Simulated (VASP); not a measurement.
# C in VASP: single point with PBEsol+D4

Aim: the single point of C with PBEsol+D4.

Program: VASP 6.6.1. These are calculated values, not measurements. Logs are shortened: lines on timing, memory, paths and dates and some standing lists are left out, and cuts for length are marked.

### Step 1. The cell of the first run

The cell holds a sheet with vacuum, 2 atoms: a = 2.457 Å, b = 2.457 Å, c = 23.800 Å, α = 90.00°, β = 90.00°, γ = 120.00°.

### Step 2. Single point, PBEsol+D4

Input file INCAR:

```
  PREC = Accurate
  ENCUT = 520
  EDIFF = 1E-6
  ISMEAR = 0
  SIGMA = 0.03
  LREAL = F
  LASPH = T
  NELM = 120
  ALGO = Normal
  ISIF = 2
  LWAVE = F
  LCHARG = F
  LDIPOL = T
  IDIPOL = 3
  DIPOL = 0.5 0.5 0.294
  GGA = PS
  IVDW = 13
  NBANDS = 11
  GGA_COMPAT = F
  NELMDL = -8
```

Input file KPOINTS:

```
regular mesh
0
Gamma
  18 18 1
```

Input file POSCAR:

```
C
1.0
    2.4568680503      0.0000000000      0.0000000000
   -1.2284340252      2.1277101453      0.0000000000
    0.0000000000      0.0000000000     23.8000000000
C
2
Direct
    0.3333333333      0.6666666667      0.2941176471
    0.6666666667      0.3333333333      0.2941176471
```

Potentials or basis: VASP PAW PBE potentials, release 64 (C).

Started as:

```console
> cat potpaw_PBE.64/C/POTCAR > POTCAR
> mpirun -np 1 vasp_std > vasp.out
```

OUTCAR:

```text
PREC = Accurate
   ENCUT = 520
   EDIFF = 1E-6
   ISMEAR = 0
   LREAL = F
   LASPH = T
   NELM = 120
   ISIF = 2
   GGA = PS
   IVDW = 13
   NELMDL = -8

 ion  position               nearest neighbor table
   1  0.333  0.667  0.294-   2 1.42   2 1.42   2 1.42
   2  0.667  0.333  0.294-   1 1.42   1 1.42   1 1.42

  LATTYP: Found a hexagonal cell.
 ALAT       =     2.4568680503
 C/A-ratio  =     9.6871299202

  Lattice vectors:

 A1 = (   2.4568680503,   0.0000000000,   0.0000000000)
 A2 = (  -1.2284340252,   2.1277101453,   0.0000000000)
 A3 = (   0.0000000000,   0.0000000000,  23.8000000000)

Analysis of symmetry for initial positions (statically):
=====================================================================
 Subroutine PRICEL returns:
 Original cell was already a primitive cell.

 Routine SETGRP: Setting up the symmetry group for a
 hexagonal supercell.

 Subroutine GETGRP returns: Found 24 space group operations
 (whereof 12 operations were pure point group operations)
 out of a pool of 24 trial point group operations.

The static configuration has the point symmetry C_6v.
 The point group associated with its full space group is D_6h.

Analysis of symmetry for dynamics (positions and initial velocities):
=====================================================================
 Subroutine PRICEL returns:
 Original cell was already a primitive cell.

 Routine SETGRP: Setting up the symmetry group for a
 hexagonal supercell.

 Subroutine GETGRP returns: Found 24 space group operations
 (whereof 12 operations were pure point group operations)
 out of a pool of 24 trial point group operations.

The dynamic configuration has the point symmetry C_6v.
 The point group associated with its full space group is D_6h.

 Subroutine INISYM returns: Found 24 space group operations
 (whereof 12 operations are pure point group operations),
 and found     1 'primitive' translations

----------------------------------------------------------------------------------------

                                     Primitive cell

  volume of cell :     124.4146

  direct lattice vectors                    reciprocal lattice vectors
     2.456868050  0.000000000  0.000000000     0.407022266  0.234994415  0.000000000
    -1.228434025  2.127710145  0.000000000     0.000000000  0.469988829  0.000000000
     0.000000000  0.000000000 23.800000000     0.000000000  0.000000000  0.042016807

  length of vectors
     2.456868050  2.456868050 23.800000000     0.469988829  0.469988829  0.042016807

  position of ions in fractional coordinates (direct lattice)
     0.333333333  0.666666667  0.294117647
     0.666666667  0.333333333  0.294117647

  ion indices of the primitive-cell ions
   primitive index   ion index
                 1           1
                 2           2

----------------------------------------------------------------------------------------

 KPOINTS: regular mesh

Automatic generation of k-mesh.
 Grid dimensions read from file:
 generate k-points for:   18   18    1

 Generating k-lattice:

  Cartesian coordinates                     Fractional coordinates (reciprocal lattice)
     0.022612348  0.013055245  0.000000000     0.055555556  0.000000000  0.000000000
     0.000000000  0.026110491  0.000000000     0.000000000  0.055555556  0.000000000
     0.000000000  0.000000000  0.042016807     0.000000000  0.000000000  1.000000000

  Length of vectors
     0.026110491  0.026110491  0.042016807

  Shift w.r.t. Gamma in fractional coordinates (k-lattice)
     0.000000000  0.000000000  0.000000000

 Subroutine IBZKPT returns following result:
 ===========================================

 Found     37 irreducible k-points:

 Following reciprocal coordinates:
            Coordinates               Weight
  0.000000  0.000000  0.000000      1.000000
  0.055556  0.000000  0.000000      6.000000
  0.111111  0.000000  0.000000      6.000000
  0.166667  0.000000  0.000000      6.000000
  0.222222  0.000000  0.000000      6.000000
  0.277778  0.000000  0.000000      6.000000
[... 16 lines left out ...]
  0.333333  0.111111  0.000000     12.000000
  0.388889  0.111111  0.000000     12.000000
 [... further k-points ...]
   k-points           NKPTS =     37   k-points in BZ     NKDIM =     37   number of bands    NBANDS=     11
   number of dos      NEDOS =    301   number of ions     NIONS =      2
   total plane-waves  NPLWV =  58320
   dimension x,y,z NGX =    18 NGY =   18 NGZ =  180
   dimension x,y,z NGXF=    36 NGYF=   36 NGZF=  360
   ions per type =               2
   NGX,Y,Z   is equivalent  to a cutoff of  12.18, 12.18, 12.57 a.u.
   NGXF,Y,Z  is equivalent  to a cutoff of  24.36, 24.36, 25.15 a.u.
 SYSTEM =  unknown system
   PREC   = accura    normal or accurate (medium, high low for compatibility)
   ISTART =      0    job   : 0-new  1-cont  2-samecut
   ICHARG =      2    charge: 1-file 2-atom 10-const
   ISPIN  =      1    spin polarized calculation?
   LNONCOLLINEAR =      F non collinear calculations
   LSORBIT =      F    spin-orbit coupling
   LASPH  =      T    aspherical Exc in radial PAW
   ENCUT  =  520.0 eV  38.22 Ry    6.18 a.u.   4.57  4.57 44.25*2*pi/ulx,y,z
   NELM   =    120;   NELMIN=  2; NELMDL= -8     # of ELM steps
   EDIFF  = 0.1E-05   stopping-criterion for ELM
   LREAL  =      F    real-space projection
   EDIFFG = 0.1E-04   stopping-criterion for IOM
   NSW    =      0    number of steps for IOM
   IBRION =     -1    ionic relax: 0-MD 1-quasi-New 2-CG
   NFREE  =      0    steps in history (QN), initial steepest desc. (CG)
   ISIF   =      2    stress and relaxation
   ISYM   =      2    0-nonsym 1-usesym 2-fastsym
   POTIM  = 0.5000    time-step for ionic-motion
   TEBEG  =    0.0;   TEEND  =   0.0 temperature during run
   PSTRESS=    0.0 pullay stress
   NELECT =       8.0000    total number of electrons
   NUPDOWN=      -1.0000    fix difference up-down
   EMIN   =  10.00;   EMAX   =-10.00  energy-range for DOS
   EFERMI =   0.00;   METHOD = LEGACY
   ISMEAR =     0;   SIGMA  =   0.03  broadening in eV -4-tet -1-fermi 0-gaus
   EFERMI_NEDOS =   21; number of points for ismear=-14 and -15
   IALGO  =     38    algorithm
   IMIX   =      4    mixing-type and parameters
     AMIX     =   0.40;   BMIX     =  1.00
     AMIX_MAG =   1.60;   BMIX_MAG =  1.00
  volume/ion in A,a.u.               =      62.21       419.80
  Fermi-wavevector in a.u.,A,eV,Ry     =   0.655865  1.239405  5.852666  0.430159
  Thomas-Fermi vector in A             =   1.726876
   LORBIT       =      0    0 simple, 1 ext, 2 COOP (PROOUT), +10 PAW based schemes
   GGA     = PS    functional components
   LHFCALC =     F    Hartree Fock is set to
   AEXX    =    0.0000 exact exchange contribution
   IVDW    =    13    specifies the selected vdW correction
   LEPSILON=     F    determine dielectric tensor
   LRPA    =     F    only Hartree local field effects (RPA)
 non-spin polarized calculation
 Gauss-broadening in eV      SIGMA  =   0.03
  energy-cutoff  :      520.00
  volume of cell :      124.41
 maximum number of plane-waves:      3401
   NGX =  9   NGY =  9   NGZ = 89

 dipolmoment           0.000000      0.000000     -0.000000 electrons x Angstroem

 number of electron       7.9999997 magnetization

 dipolmoment           0.000000      0.000000      0.000002 electrons x Angstroem

 Free energy of the ion-electron system (eV)
  ---------------------------------------------------
  ext. energy  EPLUGINS =         0.00000000
  ---------------------------------------------------
  free energy    TOTEN  =       -19.28181873 eV

  energy without entropy =      -19.28160977  energy(sigma->0) =      -19.28171425

 E-fermi :  -3.0271     XC(G=0):  -1.8297

 val. band max:       -3.0271371565   @ k =   0.3333   0.3333   0.0000
 cond. band min:      -3.0271371510   @ k =   0.3333   0.3333   0.0000
 fundamental gap:      0.0000000055
 Fermi energy:        -3.0271371536

 k-point     1 :       0.0000    0.0000    0.0000
  band No.  band energies     occupation
      1     -22.6006      2.00000
      2     -10.7510      2.00000
      3      -6.0290      2.00000
      4      -6.0290      2.00000
      5       0.3424      0.00000
      6       1.1180      0.00000
      7       1.3455      0.00000
      8       1.9500      0.00000
      9       2.2839      0.00000
     10       3.4053      0.00000
     11       3.8363      0.00000

 k-point     2 :       0.0556    0.0000    0.0000
  band No.  band energies     occupation
      1     -22.5271      2.00000
      2     -10.6629      2.00000
      3      -6.3278      2.00000
      4      -6.1886      2.00000
      5       0.4419      0.00000
      6       1.2193      0.00000
      7       1.4479      0.00000
      8       2.0517      0.00000
      9       2.3855      0.00000
     10       3.5063      0.00000
     11       3.9366      0.00000

 k-point     3 :       0.1111    0.0000    0.0000
  band No.  band energies     occupation
      1     -22.3071      2.00000
      2     -10.3993      2.00000
      3      -7.1490      2.00000
      4      -6.6121      2.00000
      5       0.7404      0.00000
      6       1.5229      0.00000
      7       1.7550      0.00000
      8       2.3567      0.00000
      9       2.6901      0.00000
     10       3.8092      0.00000
     11       4.2373      0.00000

 k-point     4 :       0.1667    0.0000    0.0000
  band No.  band energies     occupation
      1     -21.9415      2.00000
      2      -9.9636      2.00000
      3      -8.3294      2.00000
      4      -7.1808      2.00000
      5       1.2378      0.00000
      6       2.0280      0.00000
      7       2.2668      0.00000
      8       2.8645      0.00000
      9       3.1978      0.00000
     10       4.3126      0.00000
     11       4.7334      0.00000

 k-point     5 :       0.2222    0.0000    0.0000
  band No.  band energies     occupation
      1     -21.4321      2.00000
      2      -9.7121      2.00000
      3      -9.3618      2.00000
      4      -7.7844      2.00000
      5       1.9333      0.00000
      6       2.7314      0.00000
      7       2.9833      0.00000
      8       3.5722      0.00000
      9       3.9073      0.00000
     10       4.9467      0.00000
     11       5.1467      0.00000
[... 211 lines left out ...]
 k-point    21 :       0.2222    0.1111    0.0000
  band No.  band energies     occupation
      1     -20.5673      2.00000
      2     -11.1707      2.00000
      3      -9.1789      2.00000
      4      -8.3538      2.00000
      5       3.1251      0.00000
      6       3.2015      0.00000
      7       3.9524      0.00000
      8       4.2119      0.00000
      9       4.7930      0.00000
     10       5.1259      0.00000
     11       6.1337      0.00000

 k-point    22 :       0.2778    0.1111    0.0000
  band No.  band energies     occupation
      1     -19.7845      2.00000
      2     -12.5672      2.00000
      3      -9.6926      2.00000
      4      -7.4700      2.00000
      5       1.7410      0.00000
      6       4.2098      0.00000
      7       5.0449      0.00000
      8       5.3370      0.00000
      9       5.9029      0.00000
     10       5.9642      0.00000
     11       6.2680      0.00000

 k-point    23 :       0.3333    0.1111    0.0000
  band No.  band energies     occupation
      1     -18.8763      2.00000
      2     -13.9541      2.00000
      3     -10.0651      2.00000
      4      -6.5032      2.00000
      5       0.3142      0.00000
      6       5.4596      0.00000
      7       5.8498      0.00000
      8       6.3280      0.00000
      9       6.6697      0.00000
     10       7.2074      0.00000
     11       7.5692      0.00000

 k-point    24 :       0.3889    0.1111    0.0000
  band No.  band energies     occupation
      1     -17.8697      2.00000
      2     -15.2619      2.00000
      3     -10.2910      2.00000
      4      -5.5906      2.00000
      5      -0.8928      0.00000
      6       5.7004      0.00000
      7       6.9598      0.00000
      8       7.7641      0.00000
      9       8.2035      0.00000
     10       8.6877      0.00000
     11       9.0828      0.00000

 [... further k-points ...]

------------------------ aborting loop because EDIFF is reached ----------------------------------------

 vacuum level on the upper side and lower side of the slab       (xc-potential included)        -0.010        -0.010

  DFT-D4 for vdW energy calculation

  Edisp (eV):   -0.09775

  FORCE on cell =-STRESS in cart. coord.  units (eV):
  Direction    XX          YY          ZZ          XY          YZ          ZX
  --------------------------------------------------------------------------------------
  -------------------------------------------------------------------------------------
  Total       0.12327     0.12327    -0.01069    -0.00000     0.00000     0.00000
  in kB       1.58739     1.58739    -0.13760    -0.00000     0.00000     0.00000
  external pressure =        1.01 kB  Pullay stress =        0.00 kB

 VOLUME and BASIS-vectors are now :
 -----------------------------------------------------------------------------
  energy-cutoff  :      520.00
  volume of cell :      124.41
      direct lattice vectors                 reciprocal lattice vectors
     2.456868050  0.000000000  0.000000000     0.407022266  0.234994415  0.000000000
    -1.228434025  2.127710145  0.000000000     0.000000000  0.469988829  0.000000000
     0.000000000  0.000000000 23.800000000     0.000000000  0.000000000  0.042016807

 POSITION                                       TOTAL-FORCE (eV/Angst)
 -----------------------------------------------------------------------------------
     -0.00000      1.41847      7.00000         0.000000      0.000000      0.000000
      1.22843      0.70924      7.00000        -0.000000     -0.000000      0.000000
 -----------------------------------------------------------------------------------
    total drift:                                0.000000      0.000000      0.000019

  FREE ENERGIE OF THE ION-ELECTRON SYSTEM (eV)
  ---------------------------------------------------
  free  energy   TOTEN  =       -19.3795653892 eV

  energy  without entropy=      -19.3793564300  energy(sigma->0) =      -19.37946091

 vacuum level on the upper side and lower side of the slab         1.262         1.262
```

Run time: 62 s. Hardware: 1 thread of Intel Xeon 8481C, shared host; peak memory 0.23 GiB.

What came out:

| Property | Result |
| --- | --- |
| Free energy | -19.3796 eV |
| Band gap on the k mesh | zero (filled and empty bands touch) |
| Dispersion energy per atom | -0.049 eV |

Levels at points of the mesh, in eV from the Fermi level:
```csv
k point,band 2,band 3,band 4,band 5,band 6,band 7
"(0.00, 0.00, 0.00)",-7.72,-3.00,-3.00,3.37,4.15,4.37
"(0.50, 0.00, 0.00)",-13.31,-6.43,-2.39,1.66,7.45,11.26
```

Caveat: the PAW data sets were made with another functional, which shifts forces and pressure a little.
